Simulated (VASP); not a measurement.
# TaWSeS3 (an interface model) in VASP: single point with PBEsol+D3(BJ)

Aim: the single point of TaWSeS3 (an interface model) with PBEsol+D3(BJ).

All numbers are computed with VASP 6.6.1; they aren't measurements. Logs are shortened: lines on timing, memory, paths and dates and some standing lists are left out, and cuts for length are marked.

### Step 1. The cell of the first run

The cell holds layers of an interface, 6 atoms: a = 3.228 Å, b = 3.228 Å, c = 24.520 Å, α = 90.00°, β = 90.00°, γ = 120.00°.

### Step 2. Single point, PBEsol+D3(BJ)

Input file INCAR:

```
PREC = Accurate ; ENCUT = 400
EDIFF = 1E-6 ; ISMEAR = 0
SIGMA = 0.04 ; LREAL = False
LASPH = True ; NELM = 120
ALGO = Normal ; ISIF = 2
LWAVE = False ; LCHARG = False
LDIPOL = True ; IDIPOL = 3
DIPOL = 0.5 0.5 0.500 ; GGA = PS
IVDW = 12 ; NBANDS = 34
GGA_COMPAT = False ; NELMDL = -8
```

Input file KPOINTS:

```
regular mesh
0
Gamma
  12 12 1
```

Input file POSCAR:

```
TaWSeS3
1.0
    3.2276466876      0.0000000000      0.0000000000
   -1.6138233438      2.7952240259      0.0000000000
    0.0000000000      0.0000000000     24.5200000000
S Ta Se W
3 1 1 1
Direct
    0.6666666667      0.3333333333      0.3146506246
    0.6666666667      0.3333333333      0.4432083290
    0.0000000000      0.0000000000      0.6846861962
    0.3333333333      0.6666666667      0.3792546990
    0.0000000000      0.0000000000      0.5536667071
    0.3333333333      0.6666666667      0.6224942924
```

Potentials or basis: VASP PAW PBE potentials, release 64 (S, Ta_pv, Se, W_sv).

Command:

```bash
$ cat potpaw_PBE.64/S/POTCAR potpaw_PBE.64/Ta_pv/POTCAR potpaw_PBE.64/Se/POTCAR potpaw_PBE.64/W_sv/POTCAR > POTCAR
$ mpirun -np 1 vasp_std > vasp.out
```

OUTCAR:

```text
PREC = Accurate
   ENCUT = 400
   EDIFF = 1E-6
   ISMEAR = 0
   LREAL = False
   LASPH = True
   NELM = 120
   ISIF = 2
   GGA = PS
   IVDW = 12
   NELMDL = -8
 IVDW          = 12

 ion  position               nearest neighbor table
   1  0.667  0.333  0.315-   4 2.45   4 2.45   4 2.45
   2  0.667  0.333  0.443-   4 2.44   4 2.44   4 2.44
   3  0.000  0.000  0.685-   6 2.41   6 2.41   6 2.41
   4  0.333  0.667  0.379-   2 2.44   2 2.44   2 2.44   1 2.45   1 2.45   1 2.45
   5  0.000  0.000  0.554-   6 2.51   6 2.51   6 2.51
   6  0.333  0.667  0.622-   3 2.41   3 2.41   3 2.41   5 2.51   5 2.51   5 2.51

  LATTYP: Found a hexagonal cell.
 ALAT       =     3.2276466876
 C/A-ratio  =     7.5968661918

  Lattice vectors:

 A1 = (   3.2276466876,   0.0000000000,   0.0000000000)
 A2 = (  -1.6138233438,   2.7952240259,   0.0000000000)
 A3 = (   0.0000000000,   0.0000000000,  24.5200000000)

Analysis of symmetry for initial positions (statically):
=====================================================================
 Subroutine PRICEL returns:
 Original cell was already a primitive cell.

 Routine SETGRP: Setting up the symmetry group for a
 hexagonal supercell.

 Subroutine GETGRP returns: Found  6 space group operations
 (whereof  6 operations were pure point group operations)
 out of a pool of 24 trial point group operations.

The static configuration has the point symmetry C_3v.

Analysis of symmetry for dynamics (positions and initial velocities):
=====================================================================
 Subroutine PRICEL returns:
 Original cell was already a primitive cell.

 Routine SETGRP: Setting up the symmetry group for a
 hexagonal supercell.

 Subroutine GETGRP returns: Found  6 space group operations
 (whereof  6 operations were pure point group operations)
 out of a pool of 24 trial point group operations.

The dynamic configuration has the point symmetry C_3v.

 Subroutine INISYM returns: Found  6 space group operations
 (whereof  6 operations are pure point group operations),
 and found     1 'primitive' translations

----------------------------------------------------------------------------------------

                                     Primitive cell

  volume of cell :     221.2193

  direct lattice vectors                    reciprocal lattice vectors
     3.227646688  0.000000000  0.000000000     0.309823254  0.178876539  0.000000000
    -1.613823344  2.795224026  0.000000000     0.000000000  0.357753078  0.000000000
     0.000000000  0.000000000 24.520000000     0.000000000  0.000000000  0.040783034

  length of vectors
     3.227646688  3.227646688 24.520000000     0.357753078  0.357753078  0.040783034

  position of ions in fractional coordinates (direct lattice)
     0.666666667  0.333333333  0.314650625
     0.666666667  0.333333333  0.443208329
     0.000000000  0.000000000  0.684686196
     0.333333333  0.666666667  0.379254699
     0.000000000  0.000000000  0.553666707
     0.333333333  0.666666667  0.622494292

  ion indices of the primitive-cell ions
   primitive index   ion index
                 1           1
                 2           2
                 3           3
                 4           4
                 5           5
                 6           6

----------------------------------------------------------------------------------------

 KPOINTS: regular mesh

Automatic generation of k-mesh.
 Grid dimensions read from file:
 generate k-points for:   12   12    1

 Generating k-lattice:

  Cartesian coordinates                     Fractional coordinates (reciprocal lattice)
     0.025818605  0.014906378  0.000000000     0.083333333  0.000000000  0.000000000
     0.000000000  0.029812757  0.000000000     0.000000000  0.083333333  0.000000000
     0.000000000  0.000000000  0.040783034     0.000000000  0.000000000  1.000000000

  Length of vectors
     0.029812757  0.029812757  0.040783034

  Shift w.r.t. Gamma in fractional coordinates (k-lattice)
     0.000000000  0.000000000  0.000000000

 Subroutine IBZKPT returns following result:
 ===========================================

 Found     19 irreducible k-points:

 Following reciprocal coordinates:
            Coordinates               Weight
  0.000000  0.000000  0.000000      1.000000
  0.083333 -0.000000  0.000000      6.000000
  0.166667  0.000000  0.000000      6.000000
  0.250000 -0.000000  0.000000      6.000000
  0.333333  0.000000  0.000000      6.000000
  0.416667 -0.000000  0.000000      6.000000
[... 11 lines left out ...]
  0.333333  0.250000  0.000000     12.000000
  0.333333  0.333333  0.000000      2.000000
   k-points           NKPTS =     19   k-points in BZ     NKDIM =     19   number of bands    NBANDS=     34
   number of dos      NEDOS =    301   number of ions     NIONS =      6
   total plane-waves  NPLWV =  92160
   dimension x,y,z NGX =    24 NGY =   24 NGZ =  160
   dimension x,y,z NGXF=    48 NGYF=   48 NGZF=  320
   ions per type =               3   1   1   1
   NGX,Y,Z   is equivalent  to a cutoff of  12.36, 12.36, 10.85 a.u.
   NGXF,Y,Z  is equivalent  to a cutoff of  24.72, 24.72, 21.70 a.u.
 SYSTEM =  unknown system
   PREC   = accura    normal or accurate (medium, high low for compatibility)
   ISTART =      0    job   : 0-new  1-cont  2-samecut
   ICHARG =      2    charge: 1-file 2-atom 10-const
   ISPIN  =      1    spin polarized calculation?
   LNONCOLLINEAR =      F non collinear calculations
   LSORBIT =      F    spin-orbit coupling
   LASPH  =      T    aspherical Exc in radial PAW
   ENCUT  =  400.0 eV  29.40 Ry    5.42 a.u.   5.26  5.26 39.99*2*pi/ulx,y,z
   NELM   =    120;   NELMIN=  2; NELMDL= -8     # of ELM steps
   EDIFF  = 0.1E-05   stopping-criterion for ELM
   LREAL  =      F    real-space projection
   EDIFFG = 0.1E-04   stopping-criterion for IOM
   NSW    =      0    number of steps for IOM
   IBRION =     -1    ionic relax: 0-MD 1-quasi-New 2-CG
   NFREE  =      0    steps in history (QN), initial steepest desc. (CG)
   ISIF   =      2    stress and relaxation
   ISYM   =      2    0-nonsym 1-usesym 2-fastsym
   POTIM  = 0.5000    time-step for ionic-motion
   TEBEG  =    0.0;   TEEND  =   0.0 temperature during run
   PSTRESS=    0.0 pullay stress
   NELECT =      49.0000    total number of electrons
   NUPDOWN=      -1.0000    fix difference up-down
   EMIN   =  10.00;   EMAX   =-10.00  energy-range for DOS
   EFERMI =   0.00;   METHOD = LEGACY
   ISMEAR =     0;   SIGMA  =   0.04  broadening in eV -4-tet -1-fermi 0-gaus
   EFERMI_NEDOS =   21; number of points for ismear=-14 and -15
   IALGO  =     38    algorithm
   IMIX   =      4    mixing-type and parameters
     AMIX     =   0.40;   BMIX     =  1.00
     AMIX_MAG =   1.60;   BMIX_MAG =  1.00
  volume/ion in A,a.u.               =      36.87       248.81
  Fermi-wavevector in a.u.,A,eV,Ry     =   0.990526  1.871823 13.349241  0.981142
  Thomas-Fermi vector in A             =   2.122202
   LORBIT       =      0    0 simple, 1 ext, 2 COOP (PROOUT), +10 PAW based schemes
   GGA     = PS    functional components
   LHFCALC =     F    Hartree Fock is set to
   AEXX    =    0.0000 exact exchange contribution
   IVDW    =    12    specifies the selected vdW correction
   LEPSILON=     F    determine dielectric tensor
   LRPA    =     F    only Hartree local field effects (RPA)
 non-spin polarized calculation
 Gauss-broadening in eV      SIGMA  =   0.04
  energy-cutoff  :      400.00
  volume of cell :      221.22
 maximum number of plane-waves:      4042
 NGX is ok and might be reduce to    24
   NGX = 11   NGY = 11   NGZ = 79

 dipolmoment           0.000000      0.000000      1.028973 electrons x Angstroem

 number of electron      49.0000010 magnetization

 dipolmoment           0.000000      0.000000     -0.011679 electrons x Angstroem

 Free energy of the ion-electron system (eV)
  ---------------------------------------------------
  ext. energy  EPLUGINS =         0.00000000
  ---------------------------------------------------
  free energy    TOTEN  =       -48.76814197 eV

  energy without entropy =      -48.76670057  energy(sigma->0) =      -48.76742127

 E-fermi :  -0.0450     XC(G=0):  -5.8638

 val. band max:       -0.0452017142   @ k =   0.0000   0.0000   0.0000
 cond. band min:      -0.0354392751   @ k =   0.3333   0.3333   0.0000
 fundamental gap:      0.0097624391
 Fermi energy:        -0.0450011541

 k-point     1 :       0.0000    0.0000    0.0000
  band No.  band energies     occupation
      1     -73.9982      2.00000
      2     -38.2578      2.00000
      3     -38.1097      2.00000
      4     -38.1097      2.00000
      5     -34.2627      2.00000
      6     -34.0730      2.00000
[... 26 lines left out ...]
     33       3.5616      0.00000
     34       5.0341      0.00000

 k-point     2 :       0.0833   -0.0000    0.0000
  band No.  band energies     occupation
      1     -73.9973      2.00000
      2     -38.2541      2.00000
      3     -38.1296      2.00000
      4     -38.1143      2.00000
      5     -34.2570      2.00000
      6     -34.1025      2.00000
[... 26 lines left out ...]
     33       3.7764      0.00000
     34       5.4255      0.00000

 k-point     3 :       0.1667    0.0000    0.0000
  band No.  band energies     occupation
      1     -73.9947      2.00000
      2     -38.2440      2.00000
      3     -38.1837      2.00000
      4     -38.1270      2.00000
      5     -34.2416      2.00000
      6     -34.1822      2.00000
[... 26 lines left out ...]
     33       4.3054      0.00000
     34       5.8941      0.00000
[... 519 lines left out ...]
 k-point    18 :       0.3333    0.2500    0.0000
  band No.  band energies     occupation
      1     -73.9831      2.00000
      2     -38.3501      2.00000
      3     -38.2624      2.00000
      4     -38.1973      2.00000
      5     -34.4243      2.00000
      6     -34.2948      2.00000
[... 26 lines left out ...]
     33       5.7322      0.00000
     34       6.3432      0.00000

 k-point    19 :       0.3333    0.3333    0.0000
  band No.  band energies     occupation
      1     -73.9826      2.00000
      2     -38.3276      2.00000
      3     -38.2970      2.00000
      4     -38.1955      2.00000
      5     -34.3922      2.00000
      6     -34.3447      2.00000
[... 26 lines left out ...]
     33       5.6451      0.00000
     34       6.4163      0.00000

------------------------ aborting loop because EDIFF is reached ----------------------------------------

 vacuum level on the upper side and lower side of the slab       (xc-potential included)        -0.316        -0.045

 Edisp (eV)   -2.03734

 E8    (eV) :    -1.3715

  FORCE on cell =-STRESS in cart. coord.  units (eV):
  Direction    XX          YY          ZZ          XY          YZ          ZX
  --------------------------------------------------------------------------------------
  -------------------------------------------------------------------------------------
  Total      -0.00673    -0.00673     0.17350     0.00000     0.00000     0.00000
  in kB      -0.04877    -0.04877     1.25660     0.00000     0.00000     0.00000
  external pressure =        0.39 kB  Pullay stress =        0.00 kB

 VOLUME and BASIS-vectors are now :
 -----------------------------------------------------------------------------
  energy-cutoff  :      400.00
  volume of cell :      221.22
      direct lattice vectors                 reciprocal lattice vectors
     3.227646688  0.000000000  0.000000000     0.309823254  0.178876539  0.000000000
    -1.613823344  2.795224026  0.000000000     0.000000000  0.357753078  0.000000000
     0.000000000  0.000000000 24.520000000     0.000000000  0.000000000  0.040783034

 POSITION                                       TOTAL-FORCE (eV/Angst)
 -----------------------------------------------------------------------------------
      1.61382      0.93174      7.71523        -0.000000      0.000000     -0.027595
      1.61382      0.93174     10.86747         0.000000      0.000000      0.021823
      0.00000      0.00000     16.78851        -0.000000      0.000000      0.027011
     -0.00000      1.86348      9.29933         0.000000     -0.000000      0.001583
      0.00000      0.00000     13.57591         0.000000     -0.000000     -0.058952
     -0.00000      1.86348     15.26356        -0.000000     -0.000000      0.036130
 -----------------------------------------------------------------------------------
    total drift:                               -0.000000     -0.000000      0.000033

  FREE ENERGIE OF THE ION-ELECTRON SYSTEM (eV)
  ---------------------------------------------------
  free  energy   TOTEN  =       -50.8054823429 eV

  energy  without entropy=      -50.8040409443  energy(sigma->0) =      -50.80476164

 vacuum level on the upper side and lower side of the slab         5.563         5.841
```

Wall time 5.2 min (1 thread of Intel Xeon 8481C, shared host); peak memory 0.37 GiB.

What came out:

| Quantity | Value |
| --- | --- |
| Free energy | -50.8055 eV |
| Largest force | 0.059 eV/Å |
| Band gap on the k mesh | zero (an odd number of electrons rules out a gap without spin polarisation) |
| Dispersion energy per atom | -0.340 eV |

Forces in eV/Å, atoms in the order of the input:
```
S    0.000  0.000 -0.028
S    0.000  0.000  0.022
S    0.000  0.000  0.027
Ta   0.000  0.000  0.002
Se   0.000  0.000 -0.059
W    0.000  0.000  0.036
```

Caveat: the PAW data sets were made with another functional, which shifts forces and pressure a little; spin-orbit coupling is left out, which moves the levels of the heavy elements; an odd number of electrons without spin polarisation forces a metal; a magnetic or distorted state may lie lower.
